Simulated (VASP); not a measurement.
Runs of VASP 6.6.1 on Ba. The structure is that of space group Pm-3m (No. 221), or close to it. The cells are those of the table. This isn't the form of Ba at room conditions, which is bcc.

```tsv
task	cell	gap on the mesh (eV)	pressure (GPa)
single point	a = 3.381 Å, 1 atom	none	6.2
relaxation of cell and atoms	relaxed to 10 GPa from a = 4.110 Å, 1 atom	none	10.0
relaxation of cell and atoms	relaxed to 5 GPa from a = 4.110 Å, 1 atom	none	5.0
single point	a = 3.184 Å, 1 atom	none	(a)
```

Alike in all rows: level PBEsol; potentials or basis VASP PAW PBE potentials, release 64 (Ba_sv); no spin polarisation; k mesh 11 × 11 × 11; cutoff (eV) 500; smearing fermi-dirac 0.05 eV.

Q: Estimate the missing entries.

A: (a) 12.9.

Caveats: the PAW data sets were made with another functional, which shifts forces and pressure a little; spin-orbit coupling is left out, which moves the levels of the heavy elements; the cell stands under pressure (at least some runs); the cell is relaxed towards a set pressure, so the run minimises the enthalpy, not the energy (at least some runs).

A k mesh can miss the band edges, and the runs leave out spin-orbit coupling on Ba.

A gap of «none» marks levels without a gap at the run's occupations.

Wall-clock times: PBEsol single point (2 runs), 12 to 20 s each; PBEsol cell relaxation (2 runs), 35 s to 3.8 min each. They ran on one MPI rank of Intel Xeon (Emerald Rapids) or Intel Xeon 8481C. Launch command: `mpirun -np 1 vasp_std > vasp.out`. Each time covers all that its run computed. The hosts were shared with other jobs, which can slow a run.
